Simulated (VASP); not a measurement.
Wanted: the native input for a VASP 6.6.1 run.

| Property | Result |
| --- | --- |
| Task | single point |
| Functional | PBEsol |
| Potentials or basis | VASP PAW PBE potentials, release 64 (Se) |
| Cutoff | 500 eV |
| k mesh | 6 × 6 × 6 |
| Occupations | gaussian, width 0.01 eV |
| Spin | no spin polarisation |
| Dipole correction | no |
| Further INCAR settings | ALGO = Normal; EDIFF = 1e-06; NBANDS = 16 |

The structure of Se lies in POSCAR:

```
Se
1.0
    4.0578603503      0.0000000000      0.0000000000
   -2.0289301751      3.5142101484      0.0000000000
    0.0000000000      0.0000000000      5.1073361591
Se
3
Direct
    0.2487243637      0.0000000000      0.3333333333
    0.0000000000      0.2487243637      0.6666666667
    0.7512756363      0.7512756363      0.0000000000
```

This cell differs from its parent crystal: in-plane strain +0.005.

These files were run (other wordings do the same):

INCAR

```
SYSTEM = Se
  PREC = Accurate
  ENCUT = 500
  EDIFF = 1E-6
  ISMEAR = 0
  SIGMA = 0.01
  LREAL = .False.
  LASPH = .True.
  NELM = 120
  ALGO = Normal
  ISIF = 2
  LWAVE = .False.
  LCHARG = .True.
  GGA = PS
  LELF = .True.
  LVHAR = .True.
  NBANDS = 16
  GGA_COMPAT = .False.
```

KPOINTS

```
Automatic mesh
0
Gamma
  6 6 6
  0 0 0
```

Potentials or basis: VASP PAW PBE potentials, release 64 (Se).

Launch:

```console
$ cat potpaw_PBE.64/Se/POTCAR > POTCAR
$ mpirun -np 1 vasp_std > vasp.out
```

Results of the run:

| Quantity | Value |
| --- | --- |
| Pressure | -0.1 GPa |
| Largest force | 0.013 eV/Å |
| Band gap on the k mesh | 0.49 eV |

Caveat: the cell differs from its parent crystal (in-plane strain +0.005); the PAW data sets were made with another functional, which shifts forces and pressure a little.

Wall time 23 s on 1 thread of Intel Xeon 8481C, with other jobs on the host, peak memory 0.19 GiB.
